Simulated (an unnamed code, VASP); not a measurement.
## WSe2 in VASP and in the unnamed code

```
W Se
1.0
     3.31520    0.00010    0.00931
    -1.65751    2.87079   -0.01092
     0.08370   -0.06505   29.88524
W Se
3 6
Direct
  0.66810 0.33429 0.99996
  0.33735 0.65992 0.77070
  0.32787 0.67242 0.22934
  0.33319 0.67017 0.05557
  0.66915 0.32911 0.82631
  0.65966 0.34170 0.28491
  0.33619 0.66501 0.94435
  0.67230 0.32412 0.71513
  0.66286 0.33659 0.17373
```

Change from the starting cell: all atoms moved at random, sigma 0.1 Å a component; relaxed back.

Alike in both runs: functional r2SCAN; k mesh 6 × 6 × 1; occupations gaussian, width 0.05 eV; no spin polarisation.

The unnamed code relaxed the structure, and its values are those at the end. VASP's run is a single point on that final structure, the one shown.

```csv
,VASP,unnamed code
version,VASP 6.6.1,unnamed code
potentials or method,"VASP PAW PBE potentials, release 64 (W_sv, Se)","scalar-relativistic, plane waves, PAW"
plane-wave cutoff (eV),520,500
valence electrons in the cell,78,138
```

```tsv
	VASP	unnamed code	unnamed code less VASP
gap on the k mesh at the Fermi level (eV)	1.50	1.51	+0.006
least direct gap on the mesh (eV)	1.60	1.60	+0.002
rms of the force components (eV/Å)	0.022	0.002	-0.0200
```

VASP's potentials were made for PBE, not for r2SCAN. VASP's potentials hold 78 valence electrons a cell and the unnamed code's 138, so a difference there can come from the potentials and not from the codes. The unnamed code's warnings: xc potential rough in thin density.

Neither program's run includes spin-orbit coupling.

Cost of the runs:

|  | VASP | unnamed code |
| --- | --- | --- |
| wall time | not given | 14 min |
| run on | 1 core | 2 threads |
| processor | virtual AMD Turin | Intel Xeon at 2.5 GHz (Skylake/Cascade Lake) |
| launch command | `mpirun -np 1 vasp_std > vasp.out` | `dft run input.yaml --threads 2 --pin off --max-ram 5120MiB --backend cpu --events-out ev --progress --plain --runs-dir out` |

Each time is that of a single run on a host shared with other jobs, which can slow it. The unnamed code's time covers its whole relaxation, of 7 steps. The unnamed code was a development build. These times show the scale of the cost.
